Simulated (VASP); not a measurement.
K: single point with r2SCAN

The system is K.

```
K
1.0
    -2.65270    2.65270    2.65270
     2.65270   -2.65270    2.65270
     2.65270    2.65270   -2.65270
K
1
Direct
  0.00000 0.00000 0.00000
```

```json
{"Program": "VASP 6.6.1", "Task": "single point", "Functional": "r2SCAN", "Potentials or basis": "VASP PAW PBE potentials, release 64 (K_sv)", "Cutoff": "550 eV", "k mesh": "12 × 12 × 12", "Occupations": "gaussian, width 0.05 eV", "Spin": "no spin polarisation", "Dipole correction": "no", "Further INCAR settings": "ALGO = Normal; EDIFF = 1e-06; NBANDS = 10"}
```

```json
{
  "Pressure": "0.1 GPa",
  "Band gap on the k mesh": "zero (an odd number of electrons rules out a gap without spin polarisation)"
}
```

Levels at points of the mesh, in eV from the Fermi level:
```tsv
k point	band 1	band 2	band 3	band 4	band 5	band 6	band 7	band 8	band 9
(0.00, 0.00, 0.00)	-33.64	-16.31	-16.31	-16.31	-2.26	4.76	4.76	4.76	5.71
(0.50, 0.00, 0.00)	-33.64	-16.38	-16.34	-16.31	0.59	0.66	3.51	5.42	6.27
(0.50, 0.50, 0.50)	-33.63	-16.36	-16.36	-16.36	1.81	1.81	3.75	3.75	3.75
```

It took 2.7 min on 1 thread of Intel Xeon 8481C, on a shared host, peak memory 0.24 GiB.

Caveat: the PAW data sets were made with another functional, which shifts forces and pressure a little.
